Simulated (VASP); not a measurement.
# Yb (C2/m) in VASP: a series of runs, part 2 of 2

VASP 6.6.1.

### Step 4. Single point, PBE (engineering shear strain xz -0.0550, normal strain along z +0.0550)

File INCAR:

```
ALGO = Fast
EDIFF = 1E-7
ENCUT = 520
GGA = PE
ISIF = 2
ISMEAR = 0
LASPH = T
LCHARG = F
LREAL = F
LWAVE = F
NBANDS = 18
NELM = 80
PREC = Accurate
SIGMA = 0.15
```

File KPOINTS:

```
k-points
0
Gamma
  14 14 14
```

File POSCAR:

```
Yb
1.0
   -0.0718242098      2.6117894455      2.7554378650
    2.5399652357      0.0000000000      2.6836136553
    2.6117894455      2.6117894455     -0.0718242098
Yb
1
Direct
    0.0000000000      0.0000000000      0.0000000000
```

Potentials or basis: VASP PAW PBE potentials, release 64 (Yb).

Run with:

```sh
cat potpaw_PBE.64/Yb/POTCAR > POTCAR
mpirun -np 1 vasp_std > vasp.out
```

OUTCAR:

```text
EDIFF = 1E-7
   ENCUT = 520
   GGA = PE
   ISIF = 2
   ISMEAR = 0
   LASPH = T
   LREAL = F
   NELM = 80
   PREC = Accurate

 ion  position               nearest neighbor table
   1  0.000  0.000  0.000-

  LATTYP: Found a base centered monoclinic cell.
 ALAT       =     5.2255536835
 B/A-ratio  =     0.9996220893
 C/A-ratio  =     0.7071067812
 COS(beta)  =    -0.6671766064

  Lattice vectors:

 A1 = (  -2.6117894455,   2.6117894455,   0.0718242097)
 A2 = (  -2.6117894455,  -2.6117894455,   0.0718242098)
 A3 = (   2.5399652357,   0.0000000000,   2.6836136553)

Analysis of symmetry for initial positions (statically):
=====================================================================
 Subroutine PRICEL returns:
 Original cell was already a primitive cell.

 Routine SETGRP: Setting up the symmetry group for a
 base centered monoclinic supercell.

 Subroutine GETGRP returns: Found  4 space group operations
 (whereof  4 operations were pure point group operations)
 out of a pool of  4 trial point group operations.

The static configuration has the point symmetry C_2h.

Analysis of symmetry for dynamics (positions and initial velocities):
=====================================================================
 Subroutine PRICEL returns:
 Original cell was already a primitive cell.

 Routine SETGRP: Setting up the symmetry group for a
 base centered monoclinic supercell.

 Subroutine GETGRP returns: Found  4 space group operations
 (whereof  4 operations were pure point group operations)
 out of a pool of  4 trial point group operations.

The dynamic configuration has the point symmetry C_2h.

 Subroutine INISYM returns: Found  4 space group operations
 (whereof  4 operations are pure point group operations),
 and found     1 'primitive' translations

----------------------------------------------------------------------------------------
[... 107 lines left out ...]
   EFERMI_NEDOS =   21; number of points for ismear=-14 and -15
   IALGO  =     68    algorithm
   IMIX   =      4    mixing-type and parameters
     AMIX     =   0.40;   BMIX     =  1.00
     AMIX_MAG =   1.60;   BMIX_MAG =  1.00
  volume/ion in A,a.u.               =      37.57       253.50
  Fermi-wavevector in a.u.,A,eV,Ry     =   1.409992  2.664499 27.049447  1.988078
  Thomas-Fermi vector in A             =   2.531992
   LORBIT       =      0    0 simple, 1 ext, 2 COOP (PROOUT), +10 PAW based schemes
   GGA     = PE    functional components
   LHFCALC =     F    Hartree Fock is set to
   AEXX    =    0.0000 exact exchange contribution
   IVDW    =     0    specifies the selected vdW correction
   LEPSILON=     F    determine dielectric tensor
   LRPA    =     F    only Hartree local field effects (RPA)
 non-spin polarized calculation
 RMM-DIIS sequential band-by-band and
 Gauss-broadening in eV      SIGMA  =   0.15
  energy-cutoff  :      520.00
  volume of cell :       37.57
 maximum number of plane-waves:      1027
   NGX = 15   NGY = 13   NGZ = 13

 number of electron      24.0000011 magnetization

 Free energy of the ion-electron system (eV)
  ---------------------------------------------------
  ext. energy  EPLUGINS =         0.00000000
  ---------------------------------------------------
  free energy    TOTEN  =        -3.55690171 eV

  energy without entropy =       -3.54062751  energy(sigma->0) =       -3.54876461

 E-fermi :   1.4535     XC(G=0):  -9.2499

 val. band max:        1.4529016097   @ k =   0.3571  -0.2857   0.3571
 cond. band min:       1.4551283156   @ k =  -0.2143   0.5000   0.2857
 fundamental gap:      0.0022267058
 Fermi energy:         1.4535405826

 k-point     1 :       0.0000    0.0000    0.0000
  band No.  band energies     occupation
      1     -50.3197      2.00000
      2     -22.5362      2.00000
      3     -22.5319      2.00000
      4     -22.5294      2.00000
      5      -3.6229      2.00000
      6       0.9878      1.99999
[... 481 lines left out ...]
      5      -3.2185      2.00000
      6       0.9935      1.99999
[... 10 lines left out ...]
     17       6.6193      0.00000
     18      11.7537      0.00000

 [... further k-points ...]

------------------------ aborting loop because EDIFF is reached ----------------------------------------

  FORCE on cell =-STRESS in cart. coord.  units (eV):
  Direction    XX          YY          ZZ          XY          YZ          ZX
  --------------------------------------------------------------------------------------
  -------------------------------------------------------------------------------------
  Total       -0.0032585     -0.0291512     -0.1526208      0.0000000      0.0000000      0.2254787
  in kB       -0.1389753     -1.2433159     -6.5093687      0.0000000      0.0000000      9.6168021
  external PRESSURE =      -2.6305533 kB  Pullay stress =       0.0000000 kB

 VOLUME and BASIS-vectors are now :
 -----------------------------------------------------------------------------
  energy-cutoff  :      520.00
  volume of cell :       37.57
      direct lattice vectors                 reciprocal lattice vectors
    -0.071824210  2.611789445  2.755437865    -0.186583243  0.191439628  0.176595819
     2.539965236  0.000000000  2.683613655     0.196570667 -0.191439628  0.186583243
     2.611789445  2.611789445 -0.071824210     0.186583243  0.191439628 -0.176595819

 POSITION                                       TOTAL-FORCE (eV/Angst)
 -----------------------------------------------------------------------------------
      0.00000      0.00000      0.00000         0.000000      0.000000     -0.000000
 -----------------------------------------------------------------------------------
    total drift:                               -0.000000      0.000000      0.000000

  FREE ENERGIE OF THE ION-ELECTRON SYSTEM (eV)
  ---------------------------------------------------
  free  energy   TOTEN  =        -3.5569017122 eV

  energy  without entropy=       -3.5406275091  energy(sigma->0) =       -3.54876461
```

stdout:

```text
POSCAR found type information on POSCAR Yb
 POSCAR found :  1 types and       1 ions
 scaLAPACK will be used
 LDA part: xc-table for (Slater+PW92), standard interpolation
 POSCAR, INCAR and KPOINTS ok, starting setup
 FFT: planning ... GRIDC
 FFT: planning ... GRID_SOFT
 FFT: planning ... GRID
 WAVECAR not read
[... 102 lines left out ...]
WARNING in EDDRMM: call to ZHEGV failed, returncode =   8  4      3
WARNING in EDDRMM: call to ZHEGV failed, returncode =   8  4      2
WARNING in EDDRMM: call to ZHEGV failed, returncode =   8  4      2
WARNING in EDDRMM: call to ZHEGV failed, returncode =   8  4      2
WARNING in EDDRMM: call to ZHEGV failed, returncode =   8  4      4
WARNING in EDDRMM: call to ZHEGV failed, returncode =   8  4      3
WARNING in EDDRMM: call to ZHEGV failed, returncode =   8  4      4
WARNING in EDDRMM: call to ZHEGV failed, returncode =   8  4      2
WARNING in EDDRMM: call to ZHEGV failed, returncode =   8  4      4
WARNING in EDDRMM: call t
```

Run time: 66 min. Hardware: 1 thread of Intel Xeon 8259CL, shared host; peak memory 0.64 GiB.

Results:

```
Free energy            : -3.5569 eV
Pressure               : -0.3 GPa
Band gap on the k mesh : zero (bands 12 and 13 overlap by 0.20 eV)
```

Stress tensor (GPa, compression positive):
```
-0.01  0.00  0.96
 0.00 -0.12  0.00
 0.96  0.00 -0.65
```

Caveat: the cell differs from its parent crystal (engineering shear strain xz -0.0550, normal strain along z +0.0550); spin-orbit coupling is left out, which moves the levels of the heavy elements.

### Step 5. Single point, PBE (engineering shear strain xz -0.2200, normal strain along z +0.0825)

File INCAR:

```
ALGO = Fast
EDIFF = 1E-6
ENCUT = 520
GGA = PE
ISIF = 2
ISMEAR = 0
LASPH = True
LCHARG = False
LREAL = False
LWAVE = False
NBANDS = 18
NELM = 100
PREC = Accurate
SIGMA = 0.15
```

KPOINTS is that of step 4.

File POSCAR:

```
Yb
1.0
   -0.2872968390      2.6117894455      2.8272620748
    2.3244926065      0.0000000000      2.5399652357
    2.6117894455      2.6117894455     -0.2872968390
Yb
1
Direct
    0.0000000000      0.0000000000      0.0000000000
```

Run with:

```sh
cat potpaw_PBE.64/Yb/POTCAR > POTCAR
mpirun -np 1 vasp_std > vasp.out
```

Run time: 54 min. Hardware: 1 thread of Intel Xeon 8259CL, shared host; peak memory 0.64 GiB.

It converged, with:

* Free energy: -3.4617 eV
* Pressure: 0.2 GPa
* Band gap on the k mesh: zero (bands 12 and 13 overlap by 0.55 eV)

Stress tensor (GPa, compression positive):
```
 1.10  0.00  3.81
 0.00 -0.69  0.00
 3.81  0.00  0.29
```

Levels at points of the mesh, in eV from the Fermi level:
```
           k point  band 8  band 9  band 10  band 11  band 12  band 13  band 14  band 15  band 16  band 17
(0.00, 0.00, 0.00)   -0.34   -0.33    -0.28    -0.27    -0.27     1.77     2.47     4.10     4.80     5.52
(0.50, 0.00, 0.00)   -0.36   -0.35    -0.29    -0.27    -0.27    -0.03     2.18     3.83     4.97     6.62
(0.00, 0.50, 0.00)   -0.38   -0.34    -0.29    -0.27    -0.26     0.96     1.50     3.43     5.79     6.49
(0.50, 0.50, 0.00)   -0.36   -0.32    -0.30    -0.30    -0.30     0.42     1.42     5.60     6.19     6.39
(0.50, 0.00, 0.50)   -0.35   -0.35    -0.31    -0.30    -0.28     0.01     1.89     4.90     6.36     6.50
(0.00, 0.50, 0.50)   -0.37   -0.33    -0.29    -0.29    -0.28     0.21     2.11     4.99     6.82     6.89
```

Caveat: the cell differs from its parent crystal (engineering shear strain xz -0.2200, normal strain along z +0.0825); spin-orbit coupling is left out, which moves the levels of the heavy elements. Spin polarisation is off, so any magnetic state and its effect on volume and gap are missing.

### Step 6. Overview

| cell | further INCAR settings | gap on the mesh (eV) | pressure (GPa) |
| --- | --- | --- | --- |
| a = 3.551, b = 3.240, c = 3.700 Å, angles 61.1, 64.1, 65.8°, 1 atom | ALGO = Fast; EDIFF = 1e-07; NBANDS = 18 | none | 2.2 |
| a = 3.547, b = 3.342, c = 3.696 Å, angles 60.3, 62.3, 64.8°, 1 atom | ALGO = Fast; EDIFF = 1e-06; NBANDS = 18 | none | 1.9 |
| a = 3.797, b = 3.695, c = 3.694 Å, angles 61.8, 62.7, 59.1°, 1 atom | ALGO = Fast; EDIFF = 1e-07; NBANDS = 18 | none | -0.3 |
| a = 3.860, b = 3.443, c = 3.705 Å, angles 65.2, 68.4, 60.7°, 1 atom | ALGO = Fast; EDIFF = 1e-06; NBANDS = 18 | none | 0.2 |

Alike in all rows: task single point; level PBE; potentials or basis VASP PAW PBE potentials, release 64 (Yb); no spin polarisation; k mesh 14 × 14 × 14; cutoff (eV) 520; smearing gaussian 0.15 eV.

Caveats: spin-orbit coupling is left out, which moves the levels of the heavy elements.

Total energies depend on the potentials used, so only differences within one code and one set of settings carry meaning.
